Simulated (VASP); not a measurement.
A run of VASP 6.6.1 is set up as follows.

Contents of INCAR:

```
PREC = Accurate
ENCUT = 600
EDIFF = 1E-6
ISMEAR = -1
SIGMA = 0.05
LREAL = Auto
LASPH = T
NELM = 120
ALGO = Normal
ISIF = 2
LWAVE = F
LCHARG = T
GGA = PS
LELF = T
LVHAR = T
NBANDS = 226
ISYM = 0
GGA_COMPAT = F
```

KPOINTS

```
Automatic mesh
0
Gamma
  1 1 1
  0.25 0.25 0.25
```

Contents of POSCAR:

```
Be5Zn3Se8
1.0
   10.6390009424      0.0000000000      0.0000000000
    0.0000000000     10.6390009424      0.0000000000
    0.0000000000      0.0000000000     10.6390009424
Be Zn Se
20 12 32
Direct
    0.0024350000      0.9997190000      0.9920850000
    0.9999040000      0.0023220000      0.5075860000
    0.0051390000      0.4985450000      0.9996920000
    0.4964950000      0.9994750000      0.9973710000
    0.2451850000      0.2454800000      0.9990980000
    0.2472520000      0.2469540000      0.4994270000
    0.2472700000      0.7511980000      0.9994320000
    0.2454210000      0.7532160000      0.4997720000
    0.7533480000      0.2430770000      0.5021630000
    0.7542610000      0.7564660000      0.9974550000
    0.7506310000      0.7550650000      0.5022420000
    0.2446910000      0.0012370000      0.7517650000
    0.2495340000      0.4963350000      0.2471760000
    0.7555220000      0.0006080000      0.7507450000
    0.0051860000      0.2494210000      0.2490900000
    0.0023580000      0.2414620000      0.7493400000
    0.0002980000      0.7574480000      0.7527180000
    0.4930720000      0.2482120000      0.2500710000
    0.4960920000      0.2408440000      0.7493470000
    0.4966420000      0.7493860000      0.2458020000
    0.0035100000      0.4971570000      0.5023820000
    0.5018310000      0.0013730000      0.5039200000
    0.4966110000      0.4993020000      0.0065830000
    0.4975620000      0.4978810000      0.4947490000
    0.7516020000      0.2458460000      0.9993500000
    0.2506680000      0.0013890000      0.2473080000
    0.2463930000      0.4962840000      0.7518230000
    0.7502780000      0.0017740000      0.2512120000
    0.7498710000      0.4997620000      0.2516320000
    0.7564220000      0.5003200000      0.7521960000
    0.0038700000      0.7510280000      0.2469040000
    0.5015390000      0.7600720000      0.7529060000
    0.1156530000      0.1274410000      0.1157400000
    0.1263290000      0.1245490000      0.6265040000
    0.1339120000      0.6163830000      0.1175990000
    0.1240230000      0.6409570000      0.6278650000
    0.6053930000      0.1239900000      0.1256200000
    0.6353670000      0.1284440000      0.6353040000
    0.6283610000      0.6411240000      0.1233010000
    0.6315880000      0.6331090000      0.6187910000
    0.3649940000      0.3649750000      0.1317370000
    0.3724900000      0.3579220000      0.6246400000
    0.3796770000      0.8683830000      0.1159530000
    0.3572290000      0.8780650000      0.6256030000
    0.8905810000      0.3759150000      0.1257870000
    0.8781260000      0.3566920000      0.6266400000
    0.8787720000      0.8798600000      0.1090620000
    0.8742010000      0.8777900000      0.6270450000
    0.3745110000      0.1375720000      0.3771150000
    0.3711930000      0.1215380000      0.8748660000
    0.3637240000      0.6317100000      0.3653490000
    0.3673920000      0.6333680000      0.8817070000
    0.8859740000      0.1305530000      0.3821600000
    0.8842010000      0.1160410000      0.8667260000
    0.8692400000      0.6341310000      0.3849370000
    0.8860110000      0.6331090000      0.8838230000
    0.1333900000      0.3684730000      0.3684320000
    0.1156020000      0.3639700000      0.8800090000
    0.1232070000      0.8798700000      0.3898070000
    0.1264180000      0.8771480000      0.8762970000
    0.6261190000      0.3545770000      0.3729120000
    0.6132550000      0.3670880000      0.8664420000
    0.6223300000      0.8604900000      0.3745430000
    0.6358090000      0.8885310000      0.8822850000
```

Potentials or basis: VASP PAW PBE potentials, release 64 (Be, Zn, Se).

Run with:

```bash
$ cat potpaw_PBE.64/Be/POTCAR potpaw_PBE.64/Zn/POTCAR potpaw_PBE.64/Se/POTCAR > POTCAR
$ mpirun -np 1 vasp_std > vasp.out
```

Problem. Estimate the pressure.

Solution. 0.3 GPa.

Problem. What does it give for the band gap on the k mesh?

Solution. 3.08 eV (least direct gap 3.09 eV).

Stress tensor (GPa, compression positive):
```
 0.26  0.01 -0.03
 0.01  0.35  0.06
-0.03  0.06  0.20
```

Caveat: the PAW data sets were made with another functional, which shifts forces and pressure a little; a shifted mesh leaves out Γ, where band edges can lie. A k mesh can miss the band edges.

Timing: the PBEsol single point behind this (64 atoms in its input) took 89 min of wall time on one MPI rank of Intel Xeon 8259CL. The host was shared with other jobs.
